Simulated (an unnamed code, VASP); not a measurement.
# Two plane-wave programs on Hg

```xyz
1
Lattice="3.5031 -0.0033 -0.0119 1.7470 3.0558 -0.0354 -0.0232 1.8647 8.8765" Properties=species:S:1:pos:R:3 pbc="T T T"
Hg    1.7515   -0.0017   -0.0060
```

Alike in both runs: task single point; functional PBE; k mesh 10 × 10 × 4; occupations gaussian, width 0.02 eV; no spin polarisation.

|  | VASP | unnamed code |
| --- | --- | --- |
| version | VASP 6.6.1 | unnamed code |
| potentials or method | VASP PAW PBE potentials, release 64 (Hg) | scalar-relativistic, plane waves, PAW |
| plane-wave cutoff (eV) | 520 | 420 |
| valence electrons in the cell | 12 | 20 |

VASP gave:

- gap on the k mesh at the Fermi level (eV): 1.86
- least direct gap on the mesh (eV): 2.18
- pressure (GPa): 0.0
- traceless stress, the component that is largest in VASP (GPa): -0.06

Problem. Estimate the unnamed code's values.

Solution. gap on the k mesh at the Fermi level (eV): 1.85; least direct gap on the mesh (eV): 2.17; pressure (GPa): 0.0; traceless stress, the component that is largest in VASP (GPa): -0.04.

VASP's potentials hold 12 valence electrons a cell and the unnamed code's 20, so a difference there can come from the potentials and not from the codes.

Spin-orbit coupling is off throughout.

Time and hardware:

- unnamed code: 26 s of wall time on 1 thread (processor not recorded), started by `dft run input.yaml --threads 1 --pin off --max-ram 1331MiB --backend cpu --events-out ev --progress --plain --runs-dir out`.

Each run was timed once on a host shared with other jobs, which can slow it. A run may also have computed things that aren't shown. The unnamed code was a development build.
